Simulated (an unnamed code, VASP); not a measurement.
## One calculation of GaW2, two programs

The input INCAR:

```
PREC = Accurate ; ENCUT = 520
EDIFF = 1E-6 ; ISMEAR = 0
SIGMA = 0.1 ; LREAL = F
LASPH = T ; NELM = 80
ALGO = Fast ; ISIF = 2
LWAVE = F ; LCHARG = F
GGA = PE ; NBANDS = 28
```

KPOINTS

```
Automatic mesh
0
Gamma
  8 8 8
```

The input POSCAR:

```
GaW2
1.0
   -1.6956902769      1.6956902769      4.1597402104
    1.6956902769     -1.6956902769      4.1597402104
    1.6956902769      1.6956902769     -4.1597402104
Ga W
1 2
Direct
    0.0000000000      0.0000000000      0.0000000000
    0.6650000000      0.6650000000      0.0000000000
    0.3350000000      0.3350000000      0.0000000000
```

Input for the unnamed code:

```yaml
crystal:
  lattice:
    - [-1.6956902769, 1.6956902769, 4.1597402104]
    - [1.6956902769, -1.6956902769, 4.1597402104]
    - [1.6956902769, 1.6956902769, -4.1597402104]
  atoms:
    - { symbol: Ga, position: [0.0, 0.0, 0.0] }
    - { symbol: W, position: [0.665, 0.665, 0.0] }
    - { symbol: W, position: [0.335, 0.335, 0.0] }
basis:
  ecutwfc: 420
kpoints:
  mp_grid: { grid: [8, 8, 8] }
hamiltonian:
  xc: pbe
scf:
  occupations: { method: gaussian, width: 0.1 }
  lower_state_search: "off"
output:
  forces: true
  stress: true
  eigenvalues: true
```

Alike in both runs: task single point; functional PBE; k mesh 8 × 8 × 8; occupations gaussian, width 0.1 eV; no spin polarisation.

|  | VASP | unnamed code |
| --- | --- | --- |
| version | VASP 6.6.1 | unnamed code |
| potentials or method | VASP PAW PBE potentials, release 64 (Ga_d, W_sv) | scalar-relativistic, plane waves, PAW |
| plane-wave cutoff (eV) | 520 | 420 |
| valence electrons in the cell | 41 | 41 |

|  | VASP | unnamed code | unnamed code less VASP |
| --- | --- | --- | --- |
| gap on the k mesh at the Fermi level (eV) | none | none | - |
| pressure (GPa) | -2.4 | -2.8 | -0.41 |
| traceless stress, the component that is largest in VASP (GPa) | 8.38 | 8.32 | -0.061 |
| rms of the force components (eV/Å) | 0.426 | 0.423 | -0.0027 |

Atom by atom the forces differ by 0.003 eV/Å (rms over components). A gap of «none» marks a metal or a gap that the smearing closes.

Neither program's run includes spin-orbit coupling.

Run times:

|  | unnamed code | VASP |
| --- | --- | --- |
| wall time | 5.4 s | not given |
| run on | 1 thread | 1 core |
| processor | Arm Neoverse V1 | Intel Xeon 6975P-C (Granite Rapids) |
| launch command | `dft run input.yaml --threads 1 --pin off --max-ram 2560MiB --backend cpu --events-out ev --progress --plain --runs-dir out` | `mpirun -np 1 vasp_std > vasp.out` |

Each run was timed once on a shared host, so it is rough. A run may also have computed things that aren't shown. The unnamed code was a development build.
